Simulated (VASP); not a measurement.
**Nb: relaxation of cell and atoms with PBEsol**

The system is Nb.

```
Nb
1.0
    -1.63500    1.63500    1.63500
     1.63500   -1.63500    1.63500
     1.63500    1.63500   -1.63500
Nb
1
Direct
  0.00000 0.00000 0.00000
```

```yaml
Program: VASP 6.6.1
Task: relaxation of cell and atoms
Functional: PBEsol
Potentials_or_basis: VASP PAW PBE potentials, release 64 (Nb_sv)
Cutoff: 500 eV
k_mesh: 18 × 18 × 18
Occupations: gaussian, width 0.1 eV
Spin: no spin polarisation
Dipole_correction: no
Further_INCAR_settings: ALGO = Normal; EDIFF = 1e-07; IBRION = 2; EDIFFG = -0.002; NSW = 100; ISIF = 3
```

| Quantity | Value |
| --- | --- |
| Relaxed volume | 17.49 Å³/atom |
| Relaxed cell | a = 2.832 Å, b = 2.832 Å, c = 2.832 Å, α = 109.47°, β = 109.47°, γ = 109.47° |
| Space group after relaxing (to 0.1 Å) | Im-3m (No. 229) |
| Energy gained by relaxing | 0.0 meV/atom |
| Ionic steps | 3 |
| Pressure after relaxing | 0.0 GPa |
| Band gap on the k mesh | zero (an odd number of electrons rules out a gap without spin polarisation) |

Final structure:
```yaml
crystal:
  lattice:
    - [-1.63512, 1.63512, 1.63512]
    - [1.63512, -1.63512, 1.63512]
    - [1.63512, 1.63512, -1.63512]
  atoms:
    - { symbol: Nb, position: [0.00000, 0.00000, 0.00000] }
```

Levels at points of the mesh, in eV from the Fermi level:
```tsv
k point	band 4	band 5	band 6	band 7	band 8	band 9
(0.00, 0.00, 0.00)	-29.47	-6.01	0.37	0.37	0.37	3.38
(0.50, 0.00, 0.00)	-29.48	-3.85	-1.74	2.45	3.43	4.14
(0.50, 0.50, 0.50)	-30.49	-3.90	-3.90	5.86	5.86	5.86
```

Run time: 72 s on 1 thread of Intel Xeon 8481C, on a shared host, peak memory 0.16 GiB.

Caveat: the PAW data sets were made with another functional, which shifts forces and pressure a little.
